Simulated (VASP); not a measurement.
# YSe2 (Immm) in VASP: notebook, part 2 of 2

VASP 6.6.1. The steps go on from the part before.

### 3 Single point, HSE06 (uniaxial z strain +1.8%)

File POSCAR:

```
YSe2
1.0
   -2.0425305596      2.8400859590      6.7923524585
    2.0425305596     -2.8400859590      6.7923524585
    2.0425305596      2.8400859590     -6.7923524585
Y Se
2 4
Direct
    0.8493213776      0.8493213776      0.0000000000
    0.1506786224      0.1506786224      0.0000000000
    0.7082268763      0.2082268763      0.5000000000
    0.2917731237      0.7917731237      0.5000000000
    0.7896608452      0.5000000000      0.2896608452
    0.2103391548      0.5000000000      0.7103391548
```

File INCAR.step1:

```
PREC = Accurate
ENCUT = 520
EDIFF = 1E-5
ISMEAR = 0
SIGMA = 0.01
LREAL = False
LASPH = True
NELM = 100
ALGO = Normal
ISIF = 2
LWAVE = True
LCHARG = False
NBANDS = 32
GGA = PE
KPAR = 4
```

File INCAR.step2:

```
PREC = Accurate
ENCUT = 520
EDIFF = 1E-6
ISMEAR = 0
SIGMA = 0.01
LREAL = False
LASPH = True
NELM = 100
ALGO = Normal
ISIF = 2
LWAVE = False
LCHARG = False
GGA = PE
LHFCALC = True
HFSCREEN = 0.2079
PRECFOCK = Fast
NBANDS = 32
ISTART = 1
KPAR = 4
```

File KPOINTS:

```
regular mesh
0
Gamma
  4 4 4
```

Potentials or basis: VASP PAW PBE potentials, release 64 (Y_sv, Se).

Started as:

```bash
$ cat potpaw_PBE.64/Y_sv/POTCAR potpaw_PBE.64/Se/POTCAR > POTCAR
$ cp INCAR.step1 INCAR
$ mpirun -np 4 vasp_std > vasp.out
$ cp INCAR.step2 INCAR
$ mpirun -np 4 vasp_std > vasp.out
```

OUTCAR:

```text
PREC = Accurate
   ENCUT = 520
   EDIFF = 1E-6
   ISMEAR = 0
   LREAL = False
   LASPH = True
   NELM = 100
   ISIF = 2
   GGA = PE
   LHFCALC = True
   HFSCREEN = 0.2079
   PRECFOCK = Fast
   ISTART = 1

 ion  position               nearest neighbor table
   1  0.849  0.849  0.000-   3 2.80   3 2.80   4 2.95   4 2.95   6 3.13   5 3.13   5 3.13   6 3.13
                             2 4.09
   2  0.151  0.151  0.000-   4 2.80   4 2.80   3 2.95   3 2.95   5 3.13   5 3.13   6 3.13   6 3.13
                             1 4.09
   3  0.708  0.208  0.500-   1 2.80   1 2.80   2 2.95   2 2.95
   4  0.292  0.792  0.500-   2 2.80   2 2.80   1 2.95   1 2.95
   5  0.790  0.500  0.290-   6 2.39   2 3.13   2 3.13   1 3.13   1 3.13
   6  0.210  0.500  0.710-   5 2.39   1 3.13   2 3.13   2 3.13   1 3.13

  LATTYP: Found a body centered orthorhombic cell.
 ALAT       =     4.0850611192
 B/A-ratio  =     1.3904741575
 C/A-ratio  =     3.3254594045

  Lattice vectors:

 A1 = (  -2.0425305596,   2.8400859590,   6.7923524585)
 A2 = (   2.0425305596,  -2.8400859590,   6.7923524585)
 A3 = (   2.0425305596,   2.8400859590,  -6.7923524585)

Analysis of symmetry for initial positions (statically):
=====================================================================
 Subroutine PRICEL returns:
 Original cell was already a primitive cell.

 Routine SETGRP: Setting up the symmetry group for a
 body centered orthorhombic supercell.

 Subroutine GETGRP returns: Found  8 space group operations
 (whereof  8 operations were pure point group operations)
 out of a pool of  8 trial point group operations.

The static configuration has the point symmetry D_2h.

Analysis of symmetry for dynamics (positions and initial velocities):
=====================================================================
 Subroutine PRICEL returns:
 Original cell was already a primitive cell.

 Routine SETGRP: Setting up the symmetry group for a
 body centered orthorhombic supercell.

 Subroutine GETGRP returns: Found  8 space group operations
 (whereof  8 operations were pure point group operations)
 out of a pool of  8 trial point group operations.

The dynamic configuration has the point symmetry D_2h.

 Subroutine INISYM returns: Found  8 space group operations
 (whereof  8 operations are pure point group operations),
 and found     1 'primitive' translations

----------------------------------------------------------------------------------------

                                     Primitive cell

  volume of cell :     157.6087

  direct lattice vectors                    reciprocal lattice vectors
    -2.042530560  2.840085959  6.792352458     0.000000000  0.176051009  0.073612199
     2.042530560 -2.840085959  6.792352458     0.244794379  0.000000000  0.073612199
     2.042530560  2.840085959 -6.792352458     0.244794379  0.176051009  0.000000000

  length of vectors
     7.640292616  7.640292616  7.640292616     0.190821156  0.255622855  0.301526526

[... 50 lines left out ...]
  0.500000  0.250000  0.000000      8.000000
[... 10 lines left out ...]
 -0.250000 -0.250000  0.250000      2.000000
  0.500000  0.500000  0.500000      1.000000
   k-points           NKPTS =     18   k-points in BZ     NKDIM =     64   number of bands    NBANDS=     32
   number of dos      NEDOS =    301   number of ions     NIONS =      6
   total plane-waves  NPLWV = 216000
   dimension x,y,z NGX =    60 NGY =   60 NGZ =   60
   dimension x,y,z NGXF=   120 NGYF=  120 NGZF=  120
   ions per type =               2   4
   NGX,Y,Z   is equivalent  to a cutoff of  13.06, 13.06, 13.06 a.u.
   NGXF,Y,Z  is equivalent  to a cutoff of  26.11, 26.11, 26.11 a.u.
 SYSTEM =  unknown system
   PREC   = accura    normal or accurate (medium, high low for compatibility)
   ISTART =      1    job   : 0-new  1-cont  2-samecut
   ICHARG =      0    charge: 1-file 2-atom 10-const
   ISPIN  =      1    spin polarized calculation?
   LNONCOLLINEAR =      F non collinear calculations
   LSORBIT =      F    spin-orbit coupling
   LASPH  =      T    aspherical Exc in radial PAW
   ENCUT  =  520.0 eV  38.22 Ry    6.18 a.u.  14.21 14.21 14.21*2*pi/ulx,y,z
   NELM   =    100;   NELMIN=  2; NELMDL=  0     # of ELM steps
   EDIFF  = 0.1E-05   stopping-criterion for ELM
   LREAL  =      F    real-space projection
   EDIFFG = 0.1E-04   stopping-criterion for IOM
   NSW    =      0    number of steps for IOM
   IBRION =     -1    ionic relax: 0-MD 1-quasi-New 2-CG
   NFREE  =      0    steps in history (QN), initial steepest desc. (CG)
   ISIF   =      2    stress and relaxation
   ISYM   =      3    0-nonsym 1-usesym 2-fastsym
   POTIM  = 0.5000    time-step for ionic-motion
   TEBEG  =    0.0;   TEEND  =   0.0 temperature during run
   PSTRESS=    0.0 pullay stress
   NELECT =      46.0000    total number of electrons
   NUPDOWN=      -1.0000    fix difference up-down
   EMIN   =  10.00;   EMAX   =-10.00  energy-range for DOS
   EFERMI =   0.00;   METHOD = LEGACY
   ISMEAR =     0;   SIGMA  =   0.01  broadening in eV -4-tet -1-fermi 0-gaus
   EFERMI_NEDOS =   21; number of points for ismear=-14 and -15
   IALGO  =     38    algorithm
   IMIX   =      1    mixing-type and parameters
     AMIX     =   0.40;   BMIX     =  1.00
     AMIX_MAG =   1.60;   BMIX_MAG =  1.00
  volume/ion in A,a.u.               =      26.27       177.27
  Fermi-wavevector in a.u.,A,eV,Ry     =   1.085927  2.052105 16.044504  1.179238
  Thomas-Fermi vector in A             =   2.222052
   LORBIT       =      0    0 simple, 1 ext, 2 COOP (PROOUT), +10 PAW based schemes
   GGA     = PE    functional components
   LHFCALC =     T    Hartree Fock is set to
   PRECFOCK=fast      Normal, Fast or Accurate (Low or Medium for compatibility)
   ENCUT4O =  -1.0   cutoff for four orbital integrals eV
   NKREDX  =     1    reduce k-point grid by
   NKREDY  =     1    reduce k-point grid by
   NKREDZ  =     1    reduce k-point grid by
   AEXX    =    0.2500 exact exchange contribution
   HFSCREEN=    0.2079 screening length (either q_TF or 0.3 A-1)
   HFSCREENC=   0.2079 screening length for correlation (either q_TF or 0.3 A-1)
   ENCUTFOCK=  -1.0 apply spherical cutoff to Coloumb kernel
   IVDW    =     0    specifies the selected vdW correction
   LEPSILON=     F    determine dielectric tensor
   LRPA    =     F    only Hartree local field effects (RPA)
 non-spin polarized calculation
 Gauss-broadening in eV      SIGMA  =   0.01
  energy-cutoff  :      520.00
  volume of cell :      157.61
 maximum number of plane-waves:      4258
 NGX is ok and might be reduce to    60

 number of electron      46.0000000 magnetization

 Free energy of the ion-electron system (eV)
  ---------------------------------------------------
  ext. energy  EPLUGINS =         0.00000000
  ---------------------------------------------------
  free energy    TOTEN  =       -42.91357801 eV

  energy without entropy =      -42.91357801  energy(sigma->0) =      -42.91357801

 E-fermi :   2.7177     XC(G=0):  -7.8398

 val. band max:        2.6733089268   @ k =   0.5000   0.5000   0.5000
 cond. band min:       3.7444838922   @ k =   0.2500  -0.2500   0.2500
 fundamental gap:      1.0711749655
 Fermi energy:         2.7177386970

 k-point     1 :       0.0000    0.0000    0.0000
  band No.  band energies     occupation
      1     -42.9318      2.00000
      2     -42.9254      2.00000
      3     -21.6920      2.00000
      4     -21.5698      2.00000
      5     -21.5375      2.00000
      6     -21.5246      2.00000
[... 619 lines left out ...]
     31       7.7494      0.00000
     32       8.0771      0.00000

------------------------ aborting loop because EDIFF is reached ----------------------------------------

  FORCE on cell =-STRESS in cart. coord.  units (eV):
  Direction    XX          YY          ZZ          XY          YZ          ZX
  --------------------------------------------------------------------------------------
  -------------------------------------------------------------------------------------
  Total       -0.9239386     -1.1735350     -1.9837831     -0.0000000      0.0000000      0.0000000
  in kB       -9.3923317    -11.9296132    -20.1662208     -0.0000000      0.0000000      0.0000000
  external PRESSURE =     -13.8293885 kB  Pullay stress =       0.0000000 kB

 VOLUME and BASIS-vectors are now :
 -----------------------------------------------------------------------------
  energy-cutoff  :      520.00
  volume of cell :      157.61
      direct lattice vectors                 reciprocal lattice vectors
    -2.042530560  2.840085959  6.792352458     0.000000000  0.176051009  0.073612199
     2.042530560 -2.840085959  6.792352458     0.244794379  0.000000000  0.073612199
     2.042530560  2.840085959 -6.792352458     0.244794379  0.176051009  0.000000000

 POSITION                                       TOTAL-FORCE (eV/Angst)
 -----------------------------------------------------------------------------------
      0.00000      0.00000     11.53778         0.000000      0.000000     -0.049665
      0.00000      0.00000      2.04692        -0.000000      0.000000      0.049665
      0.00000      2.84009      2.82870         0.000000      0.000000      0.051636
      2.04253      0.00000      3.96365        -0.000000      0.000000     -0.051636
     -0.00000      1.64532      6.79235         0.000000      0.146280     -0.000000
      2.04253      1.19476      0.00000         0.000000     -0.146280      0.000000
 -----------------------------------------------------------------------------------
    total drift:                               -0.000000     -0.000001      0.000000

  FREE ENERGIE OF THE ION-ELECTRON SYSTEM (eV)
  ---------------------------------------------------
  free  energy   TOTEN  =       -42.9135780141 eV

  energy  without entropy=      -42.9135780141  energy(sigma->0) =      -42.91357801
```

Wall time 32 min (4 MPI ranks of Intel Xeon 6975P-C (Granite Rapids), shared host); peak memory 0.68 GiB.

Results:

```
Free energy            : -42.9136 eV
Pressure               : -1.4 GPa
Largest force          : 0.146 eV/Å
Band gap on the k mesh : 1.07 eV (least direct gap 1.65 eV)
```

Forces in eV/Å, atoms in the order of the input:
```
Y    0.000  0.000 -0.050
Y    0.000  0.000  0.050
Se   0.000  0.000  0.052
Se   0.000  0.000 -0.052
Se   0.000  0.146  0.000
Se   0.000 -0.146  0.000
```

Caveat: the cell differs from its parent crystal (uniaxial z strain +1.8%); the PAW data sets were made with another functional, which shifts forces and pressure a little. A k mesh can miss the band edges.
